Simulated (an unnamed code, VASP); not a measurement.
Ga2S: VASP beside the unnamed code

INCAR

```
SYSTEM = Ga2S
  ALGO = Normal
  EDIFF = 1E-6
  EDIFFG = -0.08
  ENCUT = 600
  GGA = PE
  IBRION = 2
  ISIF = 3
  ISMEAR = 0
  LASPH = .TRUE.
  LCHARG = .FALSE.
  LREAL = .FALSE.
  LWAVE = .FALSE.
  NELM = 100
  NSW = 36
  PREC = Accurate
  SIGMA = 0.15
```

Contents of KPOINTS:

```
k-points
0
G
  4 4 3
  0 0 0
```

File POSCAR:

```
Ga2S
1.0
    3.1851958700     -1.8507036600      0.0000000000
    3.1851958700      1.8507036600      0.0000000000
   -0.0094690300      0.0000000000      4.5679398400
Ga S
2 1
Direct
    0.3186658900      0.3186658900      0.2891211500
    0.6813341100      0.6813341100      0.7108788500
    0.0000000000      0.0000000000      0.0000000000
```

Input for the unnamed code:

```yaml
crystal:
  lattice:
    - [3.18519587, -1.85070366, 0.0]
    - [3.18519587, 1.85070366, 0.0]
    - [-0.00946903, 0.0, 4.56793984]
  atoms:
    - { symbol: Ga, position: [0.31866589, 0.31866589, 0.28912115] }
    - { symbol: Ga, position: [0.68133411, 0.68133411, 0.71087885] }
    - { symbol: S, position: [0.0, 0.0, 0.0] }
basis:
  ecutwfc: 420
kpoints:
  mp_grid: { grid: [4, 4, 3] }
hamiltonian:
  xc: pbe
scf:
  occupations: { method: gaussian, width: 0.15 }
  lower_state_search: "off"
output:
  forces: true
  stress: true
  eigenvalues: true
relax:
  adjacent_minimum: "off"
  f_tol: 0.08
  max_steps: 16
  cell: { stress_tol: 0.8 }
```

Change from the starting cell: species swapped into the Te2Au type (C2/m, No. 12).

Alike in both runs: task relaxation of cell and atoms; functional PBE; k mesh 4 × 4 × 3; occupations gaussian, width 0.15 eV; no spin polarisation.

```csv
,VASP,unnamed code
version,VASP 6.6.1,unnamed code
potentials or method,"VASP PAW PBE potentials, release 64 (Ga_d, S)","scalar-relativistic, plane waves, PAW"
plane-wave cutoff (eV),600,420
valence electrons in the cell,32,32
```

VASP gave:

```
gap on the k mesh at the Fermi level, each at its own relaxed structure (eV)  : none
relaxed volume (Å³/atom)                                                      : 20.22
relaxed length of the cell vector where the two differ most in proportion (Å) : 4.771
```

Task: Which values does the unnamed code return?

Result: gap on the k mesh at the Fermi level, each at its own relaxed structure (eV): none; relaxed volume (Å³/atom): 19.94; relaxed length of the cell vector where the two differ most in proportion (Å): 4.742.

A gap of «none» marks a metal or a gap that the smearing closes.

The k mesh is coarse, so the values compare programs but aren't converged.

Time and hardware:

- unnamed code: 3.5 s of wall time on 1 thread of an Intel Xeon 6975P-C (Granite Rapids), started by `dft run input.yaml --threads 1 --pin off --max-ram 2560MiB --backend cpu --events-out ev --progress --plain --runs-dir out`.

Each time is that of a single run on a host shared with other jobs, which can slow it. The unnamed code's time covers its whole relaxation, of 5 steps. The unnamed code was a development build.
